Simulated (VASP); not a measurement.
# Ti3H in VASP: further runs, part 2 of 2

VASP 6.6.1.

**4. Relaxation of the atoms, PBE**

Input file INCAR:

```
SYSTEM = Ti3H
PREC = Accurate ; ENCUT = 520
EDIFF = 1E-7 ; ISMEAR = 0
SIGMA = 0.1 ; LREAL = .FALSE.
LASPH = .TRUE. ; NELM = 100
ALGO = Normal ; ISIF = 2
LWAVE = .FALSE. ; LCHARG = .FALSE.
LDIPOL = .TRUE. ; IDIPOL = 3
DIPOL = 0.5 0.5 0.356 ; GGA = PE
IBRION = 2 ; NSW = 36
EDIFFG = -0.025
```

Input file KPOINTS:

```
Automatic mesh
0
G
  9 9 1
  0 0 0
```

Input file POSCAR:

```
Ti3H
1.0
    2.9075446931      0.0000000000      0.0000000000
   -1.4537723466      2.5180075669      0.0000000000
    0.0000000000      0.0000000000     19.9935258482
Ti H
3 1
Selective dynamics
Direct
    0.6666666667      0.3333333333      0.2000647625  F F F
    0.3333333333      0.6666666667      0.3124429306  F F F
    0.0000000000      0.0000000000      0.4248138079  F F F
    0.1666666667      0.6666666667      0.4854124181  F F T
```

Potentials or basis: VASP PAW PBE potentials, release 64 (Ti_sv, H).

Launch:

```bash
> cat potpaw_PBE.64/Ti_sv/POTCAR potpaw_PBE.64/H/POTCAR > POTCAR
> mpirun -np 1 vasp_std > vasp.out
```

OUTCAR:

```text
SYSTEM = Ti3H
   PREC = Accurate
   ENCUT = 520
   EDIFF = 1E-7
   ISMEAR = 0
   LREAL = .FALSE.
   LASPH = .TRUE.
   NELM = 100
   ISIF = 2
   GGA = PE
   IBRION = 2
   NSW = 36
   EDIFFG = -0.025

 ion  position               nearest neighbor table
   1  0.667  0.333  0.200-   2 2.80   2 2.80   2 2.80
   2  0.333  0.667  0.312-   3 2.80   3 2.80   3 2.80   1 2.80   1 2.80   1 2.80
   3  0.000  0.000  0.425-   4 1.76   2 2.80   2 2.80   2 2.80
   4  0.167  0.667  0.485-   3 1.76

  LATTYP: Found a hexagonal cell.
 ALAT       =     2.9075446931
 C/A-ratio  =     6.8764294133

  Lattice vectors:

 A1 = (   2.9075446931,   0.0000000000,   0.0000000000)
 A2 = (  -1.4537723466,   2.5180075669,   0.0000000000)
 A3 = (   0.0000000000,   0.0000000000,  19.9935258482)

Analysis of symmetry for initial positions (statically):
=====================================================================
 Subroutine PRICEL returns:
 Original cell was already a primitive cell.

 Routine SETGRP: Setting up the symmetry group for a
 hexagonal supercell.

 Subroutine GETGRP returns: Found  1 space group operations
 (whereof  1 operations were pure point group operations)
 out of a pool of 24 trial point group operations.

The static configuration has the point symmetry C_1 .

Analysis of symmetry for dynamics (positions and initial velocities):
=====================================================================
 Subroutine PRICEL returns:
 Original cell was already a primitive cell.

 Routine SETGRP: Setting up the symmetry group for a
 hexagonal supercell.

 Subroutine GETGRP returns: Found  1 space group operations
 (whereof  1 operations were pure point group operations)
 out of a pool of 24 trial point group operations.

The dynamic configuration has the point symmetry C_1 .

Analysis of constrained symmetry for selective dynamics:
=====================================================================
 Subroutine PRICEL returns:
 Original cell was already a primitive cell.

 Routine SETGRP: Setting up the symmetry group for a
 hexagonal supercell.

 Subroutine GETGRP returns: Found  1 space group operations
 (whereof  1 operations were pure point group operations)
 out of a pool of 24 trial point group operations.

The constrained configuration has the point symmetry C_1 .

 Subroutine INISYM returns: Found  1 space group operations
 (whereof  1 operations are pure point group operations),
 and found     1 'primitive' translations

----------------------------------------------------------------------------------------

                                     Primitive cell

  volume of cell :     146.3770

  direct lattice vectors                    reciprocal lattice vectors
     2.907544693  0.000000000  0.000000000     0.343932804  0.198569697  0.000000000
    -1.453772347  2.518007567  0.000000000     0.000000000  0.397139394  0.000000000
     0.000000000  0.000000000 19.993525848     0.000000000  0.000000000  0.050016191

  length of vectors
[... 70 lines left out ...]
   total plane-waves  NPLWV =  86400
   dimension x,y,z NGX =    24 NGY =   24 NGZ =  150
   dimension x,y,z NGXF=    48 NGYF=   48 NGZF=  300
   ions per type =               3   1
   NGX,Y,Z   is equivalent  to a cutoff of  13.72, 13.72, 12.47 a.u.
   NGXF,Y,Z  is equivalent  to a cutoff of  27.45, 27.45, 24.94 a.u.
 SYSTEM =  Ti3H
   PREC   = accura    normal or accurate (medium, high low for compatibility)
   ISTART =      0    job   : 0-new  1-cont  2-samecut
   ICHARG =      2    charge: 1-file 2-atom 10-const
   ISPIN  =      1    spin polarized calculation?
   LNONCOLLINEAR =      F non collinear calculations
   LSORBIT =      F    spin-orbit coupling
   LASPH  =      T    aspherical Exc in radial PAW
   ENCUT  =  520.0 eV  38.22 Ry    6.18 a.u.   5.41  5.41 37.17*2*pi/ulx,y,z
   NELM   =    100;   NELMIN=  2; NELMDL= -5     # of ELM steps
   EDIFF  = 0.1E-06   stopping-criterion for ELM
   LREAL  =      F    real-space projection
   EDIFFG = -.3E-01   stopping-criterion for IOM
   NSW    =     36    number of steps for IOM
   IBRION =      2    ionic relax: 0-MD 1-quasi-New 2-CG
   NFREE  =      1    steps in history (QN), initial steepest desc. (CG)
   ISIF   =      2    stress and relaxation
   ISYM   =      2    0-nonsym 1-usesym 2-fastsym
   POTIM  = 0.5000    time-step for ionic-motion
   TEBEG  =    0.0;   TEEND  =   0.0 temperature during run
   PSTRESS=    0.0 pullay stress
   NELECT =      37.0000    total number of electrons
   NUPDOWN=      -1.0000    fix difference up-down
   EMIN   =  10.00;   EMAX   =-10.00  energy-range for DOS
   EFERMI =   0.00;   METHOD = LEGACY
   ISMEAR =     0;   SIGMA  =   0.10  broadening in eV -4-tet -1-fermi 0-gaus
   EFERMI_NEDOS =   21; number of points for ismear=-14 and -15
   IALGO  =     38    algorithm
   IMIX   =      4    mixing-type and parameters
     AMIX     =   0.40;   BMIX     =  1.00
     AMIX_MAG =   1.60;   BMIX_MAG =  1.00
  volume/ion in A,a.u.               =      36.59       246.95
  Fermi-wavevector in a.u.,A,eV,Ry     =   1.035105  1.956065 14.577862  1.071443
  Thomas-Fermi vector in A             =   2.169432
   LORBIT       =      0    0 simple, 1 ext, 2 COOP (PROOUT), +10 PAW based schemes
   GGA     = PE    functional components
   LHFCALC =     F    Hartree Fock is set to
   AEXX    =    0.0000 exact exchange contribution
   IVDW    =     0    specifies the selected vdW correction
   LEPSILON=     F    determine dielectric tensor
   LRPA    =     F    only Hartree local field effects (RPA)
 conjugate gradient relaxation of ions
 non-spin polarized calculation
 Gauss-broadening in eV      SIGMA  =   0.10
  energy-cutoff  :      520.00
  volume of cell :      146.38
 maximum number of plane-waves:      4011
 NGX is ok and might be reduce to    24

 dipolmoment           0.000000      0.000000     -0.147380 electrons x Angstroem

--------------------------------------- Ionic step        1  -------------------------------------------

 number of electron      36.9999994 magnetization

 Free energy of the ion-electron system (eV)
  ---------------------------------------------------
  ext. energy  EPLUGINS =         0.00000000
  ---------------------------------------------------
  free energy    TOTEN  =       -25.83407570 eV

  energy without entropy =      -25.80961420  energy(sigma->0) =      -25.82184495

------------------------ aborting loop because EDIFF is reached ----------------------------------------

  FORCE on cell =-STRESS in cart. coord.  units (eV):
  Direction    XX          YY          ZZ          XY          YZ          ZX
  --------------------------------------------------------------------------------------
  -------------------------------------------------------------------------------------
  Total       -0.4542480     -0.4520148      0.6064962     -0.5515055     -0.9275516      1.3299507
  in kB       -4.9719964     -4.9475531      6.6384371     -6.0365335    -10.1525664     14.5570472
  external PRESSURE =      -1.0937041 kB  Pullay stress =       0.0000000 kB
[... 63 lines left out ...]
--------------------------------------- Ionic step        3  -------------------------------------------

 number of electron      36.9999993 magnetization

 dipolmoment           0.000000      0.000000      0.015759 electrons x Angstroem

 Free energy of the ion-electron system (eV)
  ---------------------------------------------------
  ext. energy  EPLUGINS =         0.00000000
  ---------------------------------------------------
  free energy    TOTEN  =       -25.83444747 eV

  energy without entropy =      -25.81002492  energy(sigma->0) =      -25.82223619

 E-fermi :   0.1034     XC(G=0):  -5.1341

 val. band max:        0.0087008929   @ k =   0.0000   0.0000   0.0000
 cond. band min:       0.1235232802   @ k =   0.1111   0.3333   0.0000
 fundamental gap:      0.1148223873
 Fermi energy:         0.1033986385

 k-point     1 :       0.0000    0.0000    0.0000
  band No.  band energies     occupation
      1     -56.7691      2.00000
      2     -56.7451      2.00000
      3     -56.4206      2.00000
      4     -33.2327      2.00000
      5     -33.0444      2.00000
      6     -32.7326      2.00000
[... 589 lines left out ...]
     21       0.8694      0.00000
     22       1.1031      0.00000

 [... further k-points ...]

------------------------ aborting loop because EDIFF is reached ----------------------------------------

 vacuum level on the upper side and lower side of the slab       (xc-potential included)         0.100        -0.366

  FORCE on cell =-STRESS in cart. coord.  units (eV):
  Direction    XX          YY          ZZ          XY          YZ          ZX
  --------------------------------------------------------------------------------------
  -------------------------------------------------------------------------------------
  Total       -0.4890581     -0.4847186      0.5270741     -0.5183963     -0.9015201      1.2993811
  in kB       -5.3530124     -5.3055137      5.7691180     -5.6741350     -9.8676374     14.2224469
  external PRESSURE =      -1.6298027 kB  Pullay stress =       0.0000000 kB
[... 19 lines left out ...]
  FREE ENERGIE OF THE ION-ELECTRON SYSTEM (eV)
  ---------------------------------------------------
  free  energy   TOTEN  =       -25.8344474668 eV

  energy  without entropy=      -25.8100249178  energy(sigma->0) =      -25.82223619

 reached required accuracy - stopping structural energy minimisation

 vacuum level on the upper side and lower side of the slab         4.949         4.472
```

Run time: 3.3 min. Hardware: 1 thread of Intel Xeon 6975P-C (Granite Rapids), shared host; peak memory 0.35 GiB.

What came out:

- Free energy: -25.8344 eV
- Energy gained by relaxing: 0.1 meV/atom
- Ionic steps: 3
- Band gap on the k mesh: zero (an odd number of electrons rules out a gap without spin polarisation)

Step by step:
```csv
step,energy change (eV),largest force on free atoms (eV/Å),pressure (GPa)
1,0.0000,0.0627,-0.11
2,-0.0002,0.0467,-0.12
3,-0.0004,0.0009,-0.16
```

Final structure:
```xyz
4
Lattice="2.9075 0.0000 0.0000 -1.4538 2.5180 0.0000 0.0000 0.0000 19.9935" Properties=species:S:1:pos:R:3 pbc="T T T"
Ti    1.4538    0.8393    4.0000
Ti    0.0000    1.6787    6.2468
Ti    0.0000    0.0000    8.4935
H    -0.4846    1.6787    9.7172
```

**5. Overview**

| cell | gap on the mesh (eV) |
| --- | --- |
| atoms relaxed, atomic positions A | none |
| atoms relaxed, atomic positions B | none |
| atoms relaxed, atomic positions C | none |

Alike in all rows: task relaxation of the atoms; level PBE; potentials or basis VASP PAW PBE potentials, release 64 (Ti_sv, H); no spin polarisation; k mesh 9 × 9 × 1; cutoff (eV) 520; smearing gaussian 0.1 eV.

Absolute energies hang on the potentials; compare differences alone.

The gap in the log of VASP goes by the Fermi energy; the results here count the filled bands.